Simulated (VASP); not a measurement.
A run of VASP 6.6.1 is set up as follows.

File INCAR:

```
SYSTEM = YbB2
  PREC = Accurate
  ENCUT = 600
  EDIFF = 1E-6
  ISMEAR = -1
  SIGMA = 0.1
  LREAL = .False.
  LASPH = .True.
  NELM = 200
  ALGO = Normal
  ISIF = 2
  LWAVE = .False.
  LCHARG = .False.
  GGA = PE
  NBANDS = 22
  GGA_COMPAT = .False.
  LMAXMIX = 6
```

Contents of KPOINTS:

```
Automatic mesh
0
Gamma
  11 11 9
  0 0 0
```

The input POSCAR:

```
YbB2
1.0
    3.2503000000      0.0000000000      0.0000000000
   -1.6251500000      2.8148423700      0.0000000000
    0.0000000000      0.0000000000      3.7315000000
Yb B
1 2
Direct
    0.0000000000      0.0000000000      0.0000000000
    0.3333333300      0.6666666700      0.5000000000
    0.6666666700      0.3333333300      0.5000000000
```

Potentials or basis: VASP PAW PBE potentials, release 64 (Yb, B).

Command:

```sh
$ cat potpaw_PBE.64/Yb/POTCAR potpaw_PBE.64/B/POTCAR > POTCAR
$ mpirun -np 1 vasp_std > vasp.out
```

Q: Estimate the pressure.

A: 3.0 GPa.

Q: What does it give for the band gap on the k mesh?

A: Zero (bands 15 and 16 overlap by 1.30 eV).

Stress tensor (GPa, compression positive):
```
0.25 0.00 0.00
0.00 0.25 0.00
0.00 0.00 8.63
```

Caveat: the stress differs along the axes, from 0 to 9 GPa; spin-orbit coupling is left out, which moves the levels of the heavy elements. Spin polarisation is off, so any magnetic state and its effect on volume and gap are missing.

Run time: the PBE single point behind this (3 atoms in its input) took 3.5 min of wall time on one MPI rank of Intel Xeon 8481C. The host was shared, so the time is rough.
